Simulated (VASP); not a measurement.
The system is Si7N.

```xyz
16
Lattice="0.0187 0.0844 5.9527 7.3387 0.0019 0.0231 -3.6677 6.2863 0.0789" Properties=species:S:1:pos:R:3 pbc="T T T"
Si   -0.0346    4.2614    4.9657
Si    1.7984    5.2416    0.0787
Si   -1.8404    5.2361    0.0396
Si    0.0912    2.1416    0.0660
Si    2.0296    1.2931    5.4197
Si    3.6861    4.0310    5.4190
Si    5.2912    1.1600    5.4120
Si    3.7406    2.1267    1.9179
Si    3.6435    4.1452    3.0701
Si    1.9107    1.0409    3.1036
Si    5.4219    1.1882    3.0136
Si   -0.0223    2.2919    2.4075
Si   -1.5131    5.2259    2.4247
Si    1.5606    5.1245    2.4106
N     0.0466    4.1983    3.0738
N     3.6895    2.1947    0.0195
```

```yaml
Program: VASP 6.6.1
Task: relaxation of cell and atoms
Functional: PBE
Potentials_or_basis: VASP PAW PBE potentials, release 64 (Si, N)
Cutoff: 600 eV
k_mesh: 4 × 3 × 3
Occupations: gaussian, width 0.2 eV
Spin: no spin polarisation
```

At the start: pressure 1.3 GPa; volume 17.16 Å³/atom.

How do energy, volume and symmetry change on relaxing?

Over 18 steps the energy falls by 57.1 meV/atom and the volume is 17.25 Å³/atom (+0.5 %); space group P1 (No. 1, to 0.1 Å) before, P6_3mc (No. 186, to 0.1 Å).

The path:
```
step  energy change (eV)  largest force (eV/Å)  pressure (GPa)  volume (Å³)
   1              0.0000                2.4412            1.28       274.60
   2             -0.7280                0.9053           -1.33       279.98
   3             -0.7678                0.7778           -1.06       278.92
   4             -0.8692                0.3705            0.33       275.07
   5             -0.8701                0.3783            0.20       275.39
   6             -0.8965                0.1681            0.15       275.53
   7             -0.8971                0.1768            0.14       275.55
   8             -0.9040                0.1093           -0.10       276.18
   9             -0.9045                0.1201           -0.19       276.40
  10             -0.9083                0.0772            0.02       275.86
  11             -0.9091                0.0834            0.16       275.50
  12             -0.9111                0.0576           -0.05       276.06
  13             -0.9112                0.0698           -0.12       276.25
  14             -0.9127                0.0356           -0.05       276.07
  15             -0.9129                0.0534           -0.01       275.95
  16             -0.9136                0.0284            0.05       275.80
  17             -0.9136                0.0294            0.06       275.78
  18             -0.9139                0.0212           -0.05       276.05
```

Final structure:
```xyz
16
Lattice="0.0002 0.0017 5.9208 7.3407 0.0023 0.0008 -3.6680 6.3503 0.0004" Properties=species:S:1:pos:R:3 pbc="T T T"
Si    0.0015    4.2322    4.8679
Si    1.7707    5.2591    0.0155
Si   -1.7685    5.2601    0.0132
Si    0.0009    2.1846    0.0118
Si    2.0560    1.1898    5.3238
Si    3.6717    3.9957    5.3311
Si    5.2857    1.1909    5.3281
Si    3.6757    2.1224    1.9075
Si    3.6714    4.1660    2.9782
Si    1.9037    1.0959    2.9706
Si    5.4430    1.0929    2.9758
Si    0.0004    2.3603    2.3653
Si   -1.6168    5.1657    2.3670
Si    1.6168    5.1626    2.3687
N    -0.0003    4.2287    2.9730
N     3.6711    2.1259    0.0134
```

Time and hardware: the PBE cell relaxation behind this (16 atoms in its input) took 47 min of wall time on one MPI rank of AMD EPYC 9R45 (Zen 5). Launch command: `mpirun -np 1 vasp_std > vasp.out`. The host was shared with other jobs, which can slow a run.
